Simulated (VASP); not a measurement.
# TaN (Fm-3m) in VASP: notebook

TaN is run at these levels: PBE+D4; tasks: single point, relaxation of volume and atoms at fixed shape.

All numbers are computed with VASP 6.6.1; they aren't measurements. Logs are shortened: lines on timing, memory, paths and dates and some standing lists are left out, and cuts for length are marked.

## 1. The cell of the first run

The structure is cubic, space group Fm-3m (No. 225). The conventional cell has a = 4.394 Å, b = 4.394 Å, c = 4.394 Å, α = 90.00°, β = 90.00°, γ = 90.00°. Ta (site symmetry m-3m) has 6 N at 2.20 Å within 2.9 Å. N (site symmetry m-3m) has 6 Ta at 2.20 Å within 2.9 Å.

## 2. Single point, PBE+D4

INCAR

```
SYSTEM = TaN
PREC     = Accurate       ! precision mode
ENCUT    = 600            ! plane-wave cutoff, eV
EDIFF    = 1E-6           ! SCF threshold, eV
ISMEAR   = 1              ! smearing method
SIGMA    = 0.1            ! smearing width, eV
LREAL    = .False.        ! projectors in reciprocal space
LASPH    = .True.         ! aspherical terms in the spheres
NELM     = 120            ! most SCF steps
ALGO     = Normal         ! electronic algorithm
ISIF     = 2              ! what is computed and relaxed
LWAVE    = .False.        ! write WAVECAR
LCHARG   = .False.        ! write CHGCAR
GGA      = PE             ! functional
IVDW     = 13             ! dispersion correction
NBANDS   = 15             ! bands
GGA_COMPAT= .False.
```

KPOINTS

```
regular mesh
0
Gamma
  15 15 15
  0 0 0
```

POSCAR

```
TaN
1.0
    0.0000000000      2.1968075460      2.1968075460
    2.1968075460      0.0000000000      2.1968075460
    2.1968075460      2.1968075460      0.0000000000
Ta N
1 1
Direct
    0.5000000000      0.5000000000      0.5000000000
    0.0000000000      0.0000000000      0.0000000000
```

Potentials or basis: VASP PAW PBE potentials, release 64 (Ta_pv, N).

Started as:

```bash
cat potpaw_PBE.64/Ta_pv/POTCAR potpaw_PBE.64/N/POTCAR > POTCAR
mpirun -np 1 vasp_std > vasp.out
```

OUTCAR:

```text
SYSTEM = TaN
   PREC = Accurate
   ENCUT = 600
   EDIFF = 1E-6
   ISMEAR = 1
   LREAL = .False.
   LASPH = .True.
   NELM = 120
   ISIF = 2
   GGA = PE
   IVDW = 13

 ion  position               nearest neighbor table
   1  0.500  0.500  0.500-   2 2.20   2 2.20   2 2.20   2 2.20   2 2.20   2 2.20
   2  0.000  0.000  0.000-   1 2.20   1 2.20   1 2.20   1 2.20   1 2.20   1 2.20

  LATTYP: Found a face centered cubic cell.
 ALAT       =     4.3936150920

  Lattice vectors:

 A1 = (   0.0000000000,   2.1968075460,   2.1968075460)
 A2 = (   2.1968075460,   0.0000000000,   2.1968075460)
 A3 = (   2.1968075460,   2.1968075460,   0.0000000000)

Analysis of symmetry for initial positions (statically):
=====================================================================
 Subroutine PRICEL returns:
 Original cell was already a primitive cell.

 Routine SETGRP: Setting up the symmetry group for a
 face centered cubic supercell.

 Subroutine GETGRP returns: Found 48 space group operations
 (whereof 48 operations were pure point group operations)
 out of a pool of 48 trial point group operations.

The static configuration has the point symmetry O_h .

Analysis of symmetry for dynamics (positions and initial velocities):
=====================================================================
 Subroutine PRICEL returns:
 Original cell was already a primitive cell.

 Routine SETGRP: Setting up the symmetry group for a
 face centered cubic supercell.

 Subroutine GETGRP returns: Found 48 space group operations
 (whereof 48 operations were pure point group operations)
 out of a pool of 48 trial point group operations.

The dynamic configuration has the point symmetry O_h .

 Subroutine INISYM returns: Found 48 space group operations
 (whereof 48 operations are pure point group operations),
 and found     1 'primitive' translations

----------------------------------------------------------------------------------------

                                     Primitive cell

  volume of cell :      21.2034

  direct lattice vectors                    reciprocal lattice vectors
     0.000000000  2.196807546  2.196807546    -0.227603006  0.227603006  0.227603006
     2.196807546  0.000000000  2.196807546     0.227603006 -0.227603006  0.227603006
     2.196807546  2.196807546  0.000000000     0.227603006  0.227603006 -0.227603006

  length of vectors
     3.106755025  3.106755025  3.106755025     0.394219970  0.394219970  0.394219970

  position of ions in fractional coordinates (direct lattice)
     0.500000000  0.500000000  0.500000000
     0.000000000  0.000000000  0.000000000

  ion indices of the primitive-cell ions
   primitive index   ion index
                 1           1
                 2           2

----------------------------------------------------------------------------------------

 KPOINTS: regular mesh

Automatic generation of k-mesh.
 Grid dimensions read from file:
 generate k-points for:   15   15   15

 Generating k-lattice:

  Cartesian coordinates                     Fractional coordinates (reciprocal lattice)
    -0.015173534  0.015173534  0.015173534     0.066666667  0.000000000  0.000000000
     0.015173534 -0.015173534  0.015173534     0.000000000  0.066666667  0.000000000
     0.015173534  0.015173534 -0.015173534     0.000000000  0.000000000  0.066666667

  Length of vectors
     0.026281331  0.026281331  0.026281331

  Shift w.r.t. Gamma in fractional coordinates (k-lattice)
     0.000000000  0.000000000  0.000000000

 Subroutine IBZKPT returns following result:
 ===========================================

 Found    120 irreducible k-points:

 Following reciprocal coordinates:
            Coordinates               Weight
  0.000000  0.000000  0.000000      1.000000
  0.066667  0.000000  0.000000      8.000000
  0.133333  0.000000  0.000000      8.000000
  0.200000  0.000000  0.000000      8.000000
  0.266667  0.000000  0.000000      8.000000
  0.333333  0.000000  0.000000      8.000000
[... 16 lines left out ...]
  0.133333  0.133333  0.000000      6.000000
  0.200000  0.133333  0.000000     24.000000
 [... further k-points ...]
   k-points           NKPTS =    120   k-points in BZ     NKDIM =    120   number of bands    NBANDS=     15
   number of dos      NEDOS =    301   number of ions     NIONS =      2
   total plane-waves  NPLWV =  21952
   dimension x,y,z NGX =    28 NGY =   28 NGZ =   28
   dimension x,y,z NGXF=    56 NGYF=   56 NGZF=   56
   ions per type =               1   1
   NGX,Y,Z   is equivalent  to a cutoff of  14.98, 14.98, 14.98 a.u.
   NGXF,Y,Z  is equivalent  to a cutoff of  29.97, 29.97, 29.97 a.u.
 SYSTEM =  TaN
   PREC   = accura    normal or accurate (medium, high low for compatibility)
   ISTART =      0    job   : 0-new  1-cont  2-samecut
   ICHARG =      2    charge: 1-file 2-atom 10-const
   ISPIN  =      1    spin polarized calculation?
   LNONCOLLINEAR =      F non collinear calculations
   LSORBIT =      F    spin-orbit coupling
   LASPH  =      T    aspherical Exc in radial PAW
   ENCUT  =  600.0 eV  44.10 Ry    6.64 a.u.   6.20  6.20  6.20*2*pi/ulx,y,z
   NELM   =    120;   NELMIN=  2; NELMDL= -5     # of ELM steps
   EDIFF  = 0.1E-05   stopping-criterion for ELM
   LREAL  =      F    real-space projection
   EDIFFG = 0.1E-04   stopping-criterion for IOM
   NSW    =      0    number of steps for IOM
   IBRION =     -1    ionic relax: 0-MD 1-quasi-New 2-CG
   NFREE  =      0    steps in history (QN), initial steepest desc. (CG)
   ISIF   =      2    stress and relaxation
   ISYM   =      2    0-nonsym 1-usesym 2-fastsym
   POTIM  = 0.5000    time-step for ionic-motion
   TEBEG  =    0.0;   TEEND  =   0.0 temperature during run
   PSTRESS=    0.0 pullay stress
   NELECT =      16.0000    total number of electrons
   NUPDOWN=      -1.0000    fix difference up-down
   EMIN   =  10.00;   EMAX   =-10.00  energy-range for DOS
   EFERMI =   0.00;   METHOD = LEGACY
   ISMEAR =     1;   SIGMA  =   0.10  broadening in eV -4-tet -1-fermi 0-gaus
   EFERMI_NEDOS =   21; number of points for ismear=-14 and -15
   IALGO  =     38    algorithm
   IMIX   =      4    mixing-type and parameters
     AMIX     =   0.40;   BMIX     =  1.00
     AMIX_MAG =   1.60;   BMIX_MAG =  1.00
  volume/ion in A,a.u.               =      10.60        71.54
  Fermi-wavevector in a.u.,A,eV,Ry     =   1.490434  2.816512 30.223903  2.221394
  Thomas-Fermi vector in A             =   2.603217
   LORBIT       =      0    0 simple, 1 ext, 2 COOP (PROOUT), +10 PAW based schemes
   GGA     = PE    functional components
   LHFCALC =     F    Hartree Fock is set to
   AEXX    =    0.0000 exact exchange contribution
   IVDW    =    13    specifies the selected vdW correction
   LEPSILON=     F    determine dielectric tensor
   LRPA    =     F    only Hartree local field effects (RPA)
 non-spin polarized calculation
 Methfessel and Paxton  Order N= 1 SIGMA  =   0.10
  energy-cutoff  :      600.00
  volume of cell :       21.20
 maximum number of plane-waves:       725
 NGX is ok and might be reduce to    28

 number of electron      15.9999999 magnetization

 Free energy of the ion-electron system (eV)
  ---------------------------------------------------
  ext. energy  EPLUGINS =         0.00000000
  ---------------------------------------------------
  free energy    TOTEN  =       -21.82629563 eV

  energy without entropy =      -21.82676105  energy(sigma->0) =      -21.82645077

 E-fermi :   9.5698     XC(G=0): -13.4538

 val. band max:        9.5468929029   @ k =   0.2000   0.1333   0.0000
 cond. band min:       9.6108882449   @ k =   0.2000   0.1333   0.0000
 fundamental gap:      0.0639953420
 Fermi energy:         9.5697800978

 k-point     1 :       0.0000    0.0000    0.0000
  band No.  band energies     occupation
      1     -26.1958      2.00000
      2     -26.1958      2.00000
      3     -26.1958      2.00000
      4      -9.3089      2.00000
      5       5.7441      2.00000
      6       5.7441      2.00000
      7       5.7441      2.00000
      8       7.4642      2.00000
      9       7.4642      2.00000
     10       7.4642      2.00000
     11       9.6423      0.06355
     12       9.6423      0.06354
     13      11.1221     -0.00000
     14      18.9856      0.00000
     15      21.9449      0.00000

 k-point     2 :       0.0667    0.0000    0.0000
  band No.  band energies     occupation
      1     -26.2361      2.00000
      2     -26.1995      2.00000
      3     -26.1995      2.00000
      4      -9.2003      2.00000
      5       5.1721      2.00000
      6       5.3619      2.00000
      7       5.3619      2.00000
      8       7.6417      2.00000
      9       7.6417      2.00000
     10       7.7137      2.00000
     11      10.0858     -0.00000
     12      10.0858     -0.00000
     13      11.4526     -0.00000
     14      19.3216      0.00000
     15      21.9448      0.00000

 k-point     3 :       0.1333    0.0000    0.0000
  band No.  band energies     occupation
      1     -26.3482      2.00000
      2     -26.2098      2.00000
      3     -26.2098      2.00000
      4      -8.8881      2.00000
      5       4.0404      2.00000
      6       4.5942      2.00000
      7       4.5942      2.00000
      8       8.0527      2.00000
      9       8.0527      2.00000
     10       8.0704      2.00000
     11      11.1438     -0.00000
     12      11.1438     -0.00000
     13      12.2781      0.00000
     14      20.2398      0.00000
     15      21.9445      0.00000
[... 343 lines left out ...]
 k-point    23 :       0.1333    0.1333    0.0000
  band No.  band energies     occupation
      1     -26.3383      2.00000
      2     -26.2437      2.00000
      3     -26.2437      2.00000
      4      -8.7885      2.00000
      5       3.1601      2.00000
      6       5.0233      2.00000
      7       5.0233      2.00000
      8       6.6832      2.00000
      9       9.0657      2.00000
     10       9.0657      2.00000
     11       9.9328     -0.00000
     12      10.9560     -0.00000
     13      13.7079      0.00000
     14      20.6569      0.00000
     15      21.9443      0.00000

 k-point    24 :       0.2000    0.1333    0.0000
  band No.  band energies     occupation
      1     -26.4415      2.00000
      2     -26.2670      2.00000
      3     -26.2581      2.00000
      4      -8.4858      2.00000
      5       2.4207      2.00000
      6       4.4983      2.00000
      7       4.6606      2.00000
      8       6.6640      2.00000
      9       9.5469      1.37635
     10       9.6109      0.36513
     11      10.5749     -0.00000
     12      11.5245     -0.00000
     13      14.8351      0.00000
     14      21.6175      0.00000
     15      21.9437      0.00000

 [... further k-points ...]

------------------------ aborting loop because EDIFF is reached ----------------------------------------

  DFT-D4 for vdW energy calculation

  Edisp (eV):   -0.63961

  FORCE on cell =-STRESS in cart. coord.  units (eV):
  Direction    XX          YY          ZZ          XY          YZ          ZX
  --------------------------------------------------------------------------------------
  -------------------------------------------------------------------------------------
  Total       0.10531     0.10531     0.10531     0.00000    -0.00000    -0.00000
  in kB       7.95774     7.95774     7.95774     0.00000    -0.00000    -0.00000
  external pressure =        7.96 kB  Pullay stress =        0.00 kB

 VOLUME and BASIS-vectors are now :
 -----------------------------------------------------------------------------
  energy-cutoff  :      600.00
  volume of cell :       21.20
      direct lattice vectors                 reciprocal lattice vectors
     0.000000000  2.196807546  2.196807546    -0.227603006  0.227603006  0.227603006
     2.196807546  0.000000000  2.196807546     0.227603006 -0.227603006  0.227603006
     2.196807546  2.196807546  0.000000000     0.227603006  0.227603006 -0.227603006

 POSITION                                       TOTAL-FORCE (eV/Angst)
 -----------------------------------------------------------------------------------
      2.19681      2.19681      2.19681         0.000000      0.000000      0.000000
      0.00000      0.00000      0.00000        -0.000000     -0.000000     -0.000000
 -----------------------------------------------------------------------------------
    total drift:                                0.000000      0.000000      0.000000

  FREE ENERGIE OF THE ION-ELECTRON SYSTEM (eV)
  ---------------------------------------------------
  free  energy   TOTEN  =       -22.4659037309 eV

  energy  without entropy=      -22.4663691449  energy(sigma->0) =      -22.46605887
```

It took 86 s on 1 thread of Intel Xeon 8481C, shared host; peak memory 0.19 GiB.

What came out:

```
Free energy                : -22.4659 eV
Pressure                   : 0.8 GPa
Band gap on the k mesh     : zero (bands 8 and 9 overlap by 3.93 eV)
Dispersion energy per atom : -0.320 eV
```

Levels at points of the mesh, in eV from the Fermi level:
| k point | band 4 | band 5 | band 6 | band 7 | band 8 | band 9 | band 10 | band 11 | band 12 | band 13 |
| --- | --- | --- | --- | --- | --- | --- | --- | --- | --- | --- |
| (0.00, 0.00, 0.00) | -18.88 | -3.83 | -3.83 | -3.83 | -2.11 | -2.11 | -2.11 | 0.07 | 0.07 | 1.55 |

Caveat: spin-orbit coupling is left out, which moves the levels of the heavy elements.

## 3. Relaxation of volume and atoms at fixed shape, PBE+D4

This run uses another cell than the first one, of 10.35 Å³/atom.

INCAR

```
PREC = Accurate
ENCUT = 600
EDIFF = 1E-7
ISMEAR = 1
SIGMA = 0.1
LREAL = F
LASPH = T
NELM = 120
ALGO = Normal
ISIF = 8
LWAVE = F
LCHARG = F
GGA = PE
IVDW = 13
IBRION = 2
NSW = 80
EDIFFG = -0.01
GGA_COMPAT = F
NELMIN = 4
```

KPOINTS

```
regular mesh
0
Gamma
  15 15 15
```

POSCAR

```
TaN
1.0
    0.0000000000      2.1790000000      2.1790000000
    2.1790000000      0.0000000000      2.1790000000
    2.1790000000      2.1790000000      0.0000000000
Ta N
1 1
Direct
    0.5000000000      0.5000000000      0.5000000000
    0.0000000000      0.0000000000      0.0000000000
```

Potentials or basis: VASP PAW PBE potentials, release 64 (Ta_pv, N).

Started as:

```bash
cat potpaw_PBE.64/Ta_pv/POTCAR potpaw_PBE.64/N/POTCAR > POTCAR
mpirun -np 1 vasp_std > vasp.out
```

It took 1.9 min on 1 thread of Intel Xeon 8481C, shared host; peak memory 0.2 GiB.

It converged, with:

```yaml
Free_energy: -22.4652 eV
Relaxed_volume: 10.63 Å³/atom
Relaxed_cell: a = 3.109 Å, b = 3.109 Å, c = 3.109 Å, α = 60.00°, β = 60.00°, γ = 60.00°
Space_group_after_relaxing_to_0.1_Å: Fm-3m (No. 225)
Energy_gained_by_relaxing: 8.3 meV/atom
Ionic_steps: 4
Pressure_after_relaxing: 0.0 GPa
Band_gap_on_the_k_mesh: zero (bands 8 and 9 overlap by 3.92 eV)
Dispersion_energy_per_atom: -0.319 eV
```

The path:
```tsv
step	energy change (eV)	largest force (eV/Å)	pressure (GPa)	volume (Å³)
1	0.0000	0.0000	9.72	20.69
2	0.0682	0.0000	-18.64	22.63
3	-0.0166	0.0000	-0.20	21.27
4	-0.0166	0.0000	-0.01	21.25
```

Final structure:
```cif
data_structure
_symmetry_space_group_name_H-M 'P 1'
_symmetry_Int_Tables_number 1
_cell_length_a 3.1092
_cell_length_b 3.1092
_cell_length_c 3.1092
_cell_angle_alpha 60.000
_cell_angle_beta 60.000
_cell_angle_gamma 60.000
_cell_volume 21.25
loop_
_atom_site_label
_atom_site_type_symbol
_atom_site_fract_x
_atom_site_fract_y
_atom_site_fract_z
_atom_site_occupancy
Ta1 Ta 0.50000 0.50000 0.50000 1
N1 N 0.00000 0.00000 0.00000 1
```

Levels at points of the mesh, in eV from the Fermi level:
| k point | band 5 | band 6 | band 7 | band 8 | band 9 | band 10 | band 11 | band 12 |
| --- | --- | --- | --- | --- | --- | --- | --- | --- |
| (0.00, 0.00, 0.00) | -3.82 | -3.82 | -3.82 | -2.10 | -2.10 | -2.10 | 0.07 | 0.07 |

Caveat: the highest band is partly filled, so the run has too few bands; spin-orbit coupling is left out, which moves the levels of the heavy elements. Zero-point motion and thermal expansion aren't in these numbers.

The gap in the log of VASP goes by the Fermi energy; the results here count the filled bands.